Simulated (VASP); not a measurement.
Wanted: the native input for a VASP 6.6.1 run.

| Quantity | Value |
| --- | --- |
| Task | single point |
| Functional | PBE |
| Potentials or basis | VASP PAW PBE potentials, release 64 (Sn_d, F) |
| Cutoff | 520 eV |
| k mesh | 12 × 12 × 14 |
| Occupations | gaussian, width 0.1 eV |
| Spin | no spin polarisation |
| Dipole correction | no |
| Further INCAR settings | ALGO = Normal; EDIFF = 1e-06; NBANDS = 24 |

The structure of Sn2F lies in POSCAR:

```
Sn2F
1.0
    4.7374146608      0.0000000000      0.0000000000
   -2.3687073304      4.1027214445      0.0000000000
    0.0000000000      0.0000000000      3.2960577982
Sn F
2 1
Direct
    0.3333333333      0.6666666667      0.2328572897
    0.6666666667      0.3333333333      0.7671427103
    0.0000000000      0.0000000000      0.0000000000
```

The cell was generated, and may not be a known phase.

The input as run:

INCAR

```
PREC = Accurate ; ENCUT = 520
EDIFF = 1E-6 ; ISMEAR = 0
SIGMA = 0.1 ; LREAL = False
LASPH = True ; NELM = 80
ALGO = Normal ; ISIF = 2
LWAVE = False ; LCHARG = False
GGA = PE ; NBANDS = 24
```

KPOINTS

```
regular mesh
0
Gamma
  12 12 14
```

Potentials or basis: VASP PAW PBE potentials, release 64 (Sn_d, F).

Run with:

```bash
$ cat potpaw_PBE.64/Sn_d/POTCAR potpaw_PBE.64/F/POTCAR > POTCAR
$ mpirun -np 1 vasp_std > vasp.out
```

Results of the run:

| Property | Result |
| --- | --- |
| Pressure | -0.2 GPa |
| Band gap on the k mesh | zero (an odd number of electrons rules out a gap without spin polarisation) |

Caveat: spin-orbit coupling is left out, which moves the levels of the heavy elements.

Run time: 110 s on 1 thread of Intel(R) Xeon(R) 6975P-C (Granite Rapids) (shared host), peak memory 0.4 GiB.
